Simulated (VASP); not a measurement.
# Br (P6_3/mmc) in VASP: single point with r2SCAN

Aim: the single point of Br with r2SCAN.

Program: VASP 6.6.1. These are calculated values, not measurements. Logs are shortened: lines on timing, memory, paths and dates and some standing lists are left out, and cuts for length are marked.

## 1. The cell of the first run

It takes space group P6_3/mmc (No. 194, hexagonal). Conventional cell: a = 3.841 Å, b = 3.841 Å, c = 4.345 Å, α = 90.00°, β = 90.00°, γ = 120.00°. Within 4.1 Å of Br (site symmetry -6m2) lie 12 Br at 3.10 to 3.84 Å.

## 2. Single point, r2SCAN

The input, POSCAR:

```
Br
1.0
    3.8405225138      0.0000000000      0.0000000000
   -1.9202612569      3.3259900607      0.0000000000
    0.0000000000      0.0000000000      4.3451738724
Br
2
Direct
    0.3333333333      0.6666666667      0.2500000000
    0.6666666667      0.3333333333      0.7500000000
```

The input, INCAR.step1:

```
  PREC = Accurate
  ENCUT = 550
  ISMEAR = -1
  SIGMA = 0.02
  LREAL = F
  LASPH = T
  NELM = 120
  NBANDS = 14
  GGA = PE
  ALGO = Normal
  EDIFF = 1E-5
  LWAVE = T
  LCHARG = F
  GGA_COMPAT = F
```

The input, INCAR.step2:

```
  PREC = Accurate
  ENCUT = 550
  EDIFF = 1E-6
  ISMEAR = -1
  SIGMA = 0.02
  LREAL = F
  LASPH = T
  NELM = 120
  ALGO = Normal
  ISIF = 2
  LWAVE = F
  LCHARG = T
  METAGGA = R2SCAN
  LMIXTAU = T
  LELF = T
  LVHAR = T
  NBANDS = 14
  ISTART = 1
  GGA_COMPAT = F
```

The input, KPOINTS:

```
regular mesh
0
Gamma
  7 7 6
```

Potentials or basis: VASP PAW PBE potentials, release 64 (Br).

On the command line:

```
$ cat potpaw_PBE.64/Br/POTCAR > POTCAR
$ cp INCAR.step1 INCAR
$ mpirun -np 1 vasp_std > vasp.out
$ cp INCAR.step2 INCAR
$ mpirun -np 1 vasp_std > vasp.out
```

OUTCAR:

```text
PREC = Accurate
   ENCUT = 550
   EDIFF = 1E-6
   ISMEAR = -1
   LREAL = F
   LASPH = T
   NELM = 120
   ISIF = 2
   METAGGA = R2SCAN
   ISTART = 1

 ion  position               nearest neighbor table
   1  0.333  0.667  0.250-
   2  0.667  0.333  0.750-

  LATTYP: Found a hexagonal cell.
 ALAT       =     3.8405225138
 C/A-ratio  =     1.1314017446

  Lattice vectors:

 A1 = (   3.8405225138,   0.0000000000,   0.0000000000)
 A2 = (  -1.9202612569,   3.3259900607,   0.0000000000)
 A3 = (   0.0000000000,   0.0000000000,   4.3451738724)

Analysis of symmetry for initial positions (statically):
=====================================================================
 Subroutine PRICEL returns:
 Original cell was already a primitive cell.

 Routine SETGRP: Setting up the symmetry group for a
 hexagonal supercell.

 Subroutine GETGRP returns: Found 24 space group operations
 (whereof 12 operations were pure point group operations)
 out of a pool of 24 trial point group operations.

The static configuration has the point symmetry D_3d.
 The point group associated with its full space group is D_6h.

Analysis of symmetry for dynamics (positions and initial velocities):
=====================================================================
 Subroutine PRICEL returns:
 Original cell was already a primitive cell.

 Routine SETGRP: Setting up the symmetry group for a
 hexagonal supercell.

 Subroutine GETGRP returns: Found 24 space group operations
 (whereof 12 operations were pure point group operations)
 out of a pool of 24 trial point group operations.

The dynamic configuration has the point symmetry D_3d.
 The point group associated with its full space group is D_6h.

 Subroutine INISYM returns: Found 24 space group operations
 (whereof 12 operations are pure point group operations),
 and found     1 'primitive' translations

----------------------------------------------------------------------------------------

                                     Primitive cell

  volume of cell :      55.5033

  direct lattice vectors                    reciprocal lattice vectors
     3.840522514  0.000000000  0.000000000     0.260381236  0.150331177  0.000000000
    -1.920261257  3.325990061  0.000000000     0.000000000  0.300662354  0.000000000
     0.000000000  0.000000000  4.345173872     0.000000000  0.000000000  0.230140388

  length of vectors
     3.840522514  3.840522514  4.345173872     0.300662354  0.300662354  0.230140388

  position of ions in fractional coordinates (direct lattice)
     0.333333333  0.666666667  0.250000000
     0.666666667  0.333333333  0.750000000

  ion indices of the primitive-cell ions
   primitive index   ion index
                 1           1
                 2           2

----------------------------------------------------------------------------------------

 KPOINTS: regular mesh

Automatic generation of k-mesh.
 Grid dimensions read from file:
 generate k-points for:    7    7    6

 Generating k-lattice:

  Cartesian coordinates                     Fractional coordinates (reciprocal lattice)
     0.037197319  0.021475882  0.000000000     0.142857143  0.000000000  0.000000000
     0.000000000  0.042951765  0.000000000     0.000000000  0.142857143  0.000000000
     0.000000000  0.000000000  0.038356731     0.000000000  0.000000000  0.166666667

  Length of vectors
     0.042951765  0.042951765  0.038356731

  Shift w.r.t. Gamma in fractional coordinates (k-lattice)
     0.000000000  0.000000000  0.000000000

 Subroutine IBZKPT returns following result:
 ===========================================

 Found     32 irreducible k-points:

 Following reciprocal coordinates:
            Coordinates               Weight
  0.000000  0.000000  0.000000      1.000000
  0.142857  0.000000  0.000000      6.000000
  0.285714  0.000000  0.000000      6.000000
  0.428571  0.000000  0.000000      6.000000
  0.142857  0.142857  0.000000      6.000000
  0.285714  0.142857  0.000000     12.000000
[... 16 lines left out ...]
  0.428571  0.142857  0.333333     12.000000
  0.285714  0.285714  0.333333     12.000000
 [... further k-points ...]
   k-points           NKPTS =     32   k-points in BZ     NKDIM =     32   number of bands    NBANDS=     14
   number of dos      NEDOS =    301   number of ions     NIONS =      2
   total plane-waves  NPLWV =  32400
   dimension x,y,z NGX =    30 NGY =   30 NGZ =   36
   dimension x,y,z NGXF=    60 NGYF=   60 NGZF=   72
   ions per type =               2
   NGX,Y,Z   is equivalent  to a cutoff of  12.99, 12.99, 13.77 a.u.
   NGXF,Y,Z  is equivalent  to a cutoff of  25.97, 25.97, 27.55 a.u.
 SYSTEM =  unknown system
   PREC   = accura    normal or accurate (medium, high low for compatibility)
   ISTART =      1    job   : 0-new  1-cont  2-samecut
   ICHARG =      0    charge: 1-file 2-atom 10-const
   ISPIN  =      1    spin polarized calculation?
   LNONCOLLINEAR =      F non collinear calculations
   LSORBIT =      F    spin-orbit coupling
   LASPH  =      T    aspherical Exc in radial PAW
   ENCUT  =  550.0 eV  40.42 Ry    6.36 a.u.   7.34  7.34  8.31*2*pi/ulx,y,z
   NELM   =    120;   NELMIN=  2; NELMDL=  0     # of ELM steps
   EDIFF  = 0.1E-05   stopping-criterion for ELM
   LREAL  =      F    real-space projection
   EDIFFG = 0.1E-04   stopping-criterion for IOM
   NSW    =      0    number of steps for IOM
   IBRION =     -1    ionic relax: 0-MD 1-quasi-New 2-CG
   NFREE  =      0    steps in history (QN), initial steepest desc. (CG)
   ISIF   =      2    stress and relaxation
   ISYM   =      2    0-nonsym 1-usesym 2-fastsym
   POTIM  = 0.5000    time-step for ionic-motion
   TEBEG  =    0.0;   TEEND  =   0.0 temperature during run
   PSTRESS=    0.0 pullay stress
   NELECT =      14.0000    total number of electrons
   NUPDOWN=      -1.0000    fix difference up-down
   EMIN   =  10.00;   EMAX   =-10.00  energy-range for DOS
   EFERMI =   0.00;   METHOD = LEGACY
   ISMEAR =    -1;   SIGMA  =   0.02  broadening in eV -4-tet -1-fermi 0-gaus
   EFERMI_NEDOS =   21; number of points for ismear=-14 and -15
   IALGO  =     38    algorithm
   IMIX   =      4    mixing-type and parameters
     AMIX     =   0.40;   BMIX     =  1.00
     AMIX_MAG =   1.60;   BMIX_MAG =  1.00
  volume/ion in A,a.u.               =      27.75       187.28
  Fermi-wavevector in a.u.,A,eV,Ry     =   1.034375  1.954685 14.557305  1.069932
  Thomas-Fermi vector in A             =   2.168667
   LORBIT       =      0    0 simple, 1 ext, 2 COOP (PROOUT), +10 PAW based schemes
   METAGGA = R2SCAN    functional components
   LHFCALC =     F    Hartree Fock is set to
   AEXX    =    0.0000 exact exchange contribution
   IVDW    =     0    specifies the selected vdW correction
   LEPSILON=     F    determine dielectric tensor
   LRPA    =     F    only Hartree local field effects (RPA)
 non-spin polarized calculation
  energy-cutoff  :      550.00
  volume of cell :       55.50
 maximum number of plane-waves:      1660
 NGX is ok and might be reduce to    30

 number of electron      13.9999999 magnetization

 Free energy of the ion-electron system (eV)
  ---------------------------------------------------
  ext. energy  EPLUGINS =         0.00000000
  ---------------------------------------------------
  free energy    TOTEN  =       -25.39571568 eV

  energy without entropy =      -25.39061070  energy(sigma->0) =      -25.39316319

 E-fermi :   1.0987     XC(G=0):  -9.4305

 val. band max:        1.0934949094   @ k =   0.1429   0.1429   0.5000
 cond. band min:       1.1017545829   @ k =   0.1429   0.0000   0.0000
 fundamental gap:      0.0082596735
 Fermi energy:         1.0986851966

 k-point     1 :       0.0000    0.0000    0.0000
  band No.  band energies     occupation
      1     -15.1008      2.00000
      2     -12.4832      2.00000
      3      -3.2110      2.00000
      4      -0.9180      2.00000
      5      -0.9180      2.00000
      6       0.9567      1.99835
      7       0.9567      1.99835
      8       2.1705      0.00000
      9       7.9784      0.00000
     10       8.7580      0.00000
     11      12.4153      0.00000
     12      12.4153      0.00000
     13      14.0435      0.00000
     14      14.0435      0.00000

 k-point     2 :       0.1429    0.0000    0.0000
  band No.  band energies     occupation
      1     -14.9676      2.00000
      2     -12.5591      2.00000
      3      -3.0262      2.00000
      4      -1.3015      2.00000
      5      -1.1567      2.00000
      6       0.5648      2.00000
      7       1.1018      0.92342
      8       1.8375      0.00000
      9       8.5269      0.00000
     10       9.5467      0.00000
     11      11.4373      0.00000
     12      12.8180      0.00000
     13      13.5140      0.00000
     14      13.6671      0.00000

 k-point     3 :       0.2857    0.0000    0.0000
  band No.  band energies     occupation
      1     -14.6053      2.00000
      2     -12.7966      2.00000
      3      -2.5060      2.00000
      4      -2.0529      2.00000
      5      -1.5752      2.00000
      6      -0.1110      2.00000
      7       1.0055      1.98125
      8       1.2991      0.00009
      9       8.6189      0.00000
     10      11.0574      0.00000
     11      11.6928      0.00000
     12      12.4863      0.00000
     13      12.7395      0.00000
     14      14.1183      0.00000

 k-point     4 :       0.4286    0.0000    0.0000
  band No.  band energies     occupation
      1     -14.1687      2.00000
      2     -13.1377      2.00000
      3      -2.5676      2.00000
      4      -1.8460      2.00000
      5      -1.8344      2.00000
      6      -0.5417      2.00000
      7       0.1012      2.00000
      8       1.3854      0.00000
      9       8.0031      0.00000
     10      11.7122      0.00000
     11      11.8985      0.00000
     12      12.2927      0.00000
     13      13.3296      0.00000
     14      15.9801      0.00000

 k-point     5 :       0.1429    0.1429    0.0000
  band No.  band energies     occupation
      1     -14.7182      2.00000
      2     -12.7171      2.00000
      3      -2.6712      2.00000
      4      -1.7909      2.00000
      5      -1.5846      2.00000
      6       0.1864      2.00000
      7       1.1496      0.14532
      8       1.2581      0.00069
      9       9.3072      0.00000
     10       9.9216      0.00000
     11      11.4615      0.00000
[... 276 lines left out ...]
 k-point    22 :       0.2857    0.1429    0.3333
  band No.  band energies     occupation
      1     -13.9619      2.00000
      2     -13.3167      2.00000
      3      -3.3956      2.00000
      4      -2.6341      2.00000
      5      -1.5279      2.00000
      6       0.0286      2.00000
      7       0.5716      2.00000
      8       1.7638      0.00000
      9       9.7674      0.00000
     10      10.7898      0.00000
     11      12.0630      0.00000
     12      13.4268      0.00000
     13      13.9458      0.00000
     14      15.6588      0.00000

 k-point    23 :       0.4286    0.1429    0.3333
  band No.  band energies     occupation
      1     -13.7566      2.00000
      2     -13.4014      2.00000
      3      -3.5572      2.00000
      4      -2.9433      2.00000
      5      -1.7858      2.00000
      6      -0.0883      2.00000
      7       0.7747      2.00000
      8       1.7407      0.00000
      9       9.9076      0.00000
     10      10.3836      0.00000
     11      13.3886      0.00000
     12      13.6145      0.00000
     13      15.1103      0.00000
     14      15.5623      0.00000

 k-point    24 :       0.2857    0.2857    0.3333
  band No.  band energies     occupation
      1     -13.6921      2.00000
      2     -13.4359      2.00000
      3      -3.2981      2.00000
      4      -3.0189      2.00000
      5      -2.2449      2.00000
      6      -0.4527      2.00000
      7       1.2291      0.00294
      8       1.7348      0.00000
      9      10.8927      0.00000
     10      11.3563      0.00000
     11      12.7548      0.00000
     12      12.7636      0.00000
     13      14.0368      0.00000
     14      15.2157      0.00000

 [... further k-points ...]

------------------------ aborting loop because EDIFF is reached ----------------------------------------

  FORCE on cell =-STRESS in cart. coord.  units (eV):
  Direction    XX          YY          ZZ          XY          YZ          ZX
  --------------------------------------------------------------------------------------
  -------------------------------------------------------------------------------------
  Total       -0.0116047     -0.0116047     -0.0175189      0.0000000      0.0000000      0.0000000
  in kB       -0.3349869     -0.3349869     -0.5057056      0.0000000      0.0000000      0.0000000
  external PRESSURE =      -0.3918932 kB  Pullay stress =       0.0000000 kB

 VOLUME and BASIS-vectors are now :
 -----------------------------------------------------------------------------
  energy-cutoff  :      550.00
  volume of cell :       55.50
      direct lattice vectors                 reciprocal lattice vectors
     3.840522514  0.000000000  0.000000000     0.260381236  0.150331177  0.000000000
    -1.920261257  3.325990061  0.000000000     0.000000000  0.300662354  0.000000000
     0.000000000  0.000000000  4.345173872     0.000000000  0.000000000  0.230140388

 POSITION                                       TOTAL-FORCE (eV/Angst)
 -----------------------------------------------------------------------------------
     -0.00000      2.21733      1.08629         0.000000     -0.000000      0.000000
      1.92026      1.10866      3.25888        -0.000000      0.000000     -0.000000
 -----------------------------------------------------------------------------------
    total drift:                               -0.000000      0.000000      0.000000

  FREE ENERGIE OF THE ION-ELECTRON SYSTEM (eV)
  ---------------------------------------------------
  free  energy   TOTEN  =       -25.3957156850 eV

  energy  without entropy=      -25.3906107035  energy(sigma->0) =      -25.39316319
```

It took 2.1 min on 1 thread of Intel Xeon 8481C, shared host; peak memory 0.18 GiB.

Results:

```yaml
Free_energy: -25.3957 eV
Pressure: 0.0 GPa
Band_gap_on_the_k_mesh: zero (bands 7 and 8 overlap by 1.91 eV)
```

Levels at points of the mesh, in eV from the Fermi level:
| k point | band 5 | band 6 | band 7 | band 8 | band 9 | band 10 |
| --- | --- | --- | --- | --- | --- | --- |
| (0.00, 0.00, 0.00) | -2.02 | -0.14 | -0.14 | 1.07 | 6.88 | 7.66 |
| (0.00, 0.00, 0.50) | -1.10 | -1.10 | -1.10 | -1.10 | 9.49 | 9.49 |

Caveat: the PAW data sets were made with another functional, which shifts forces and pressure a little.
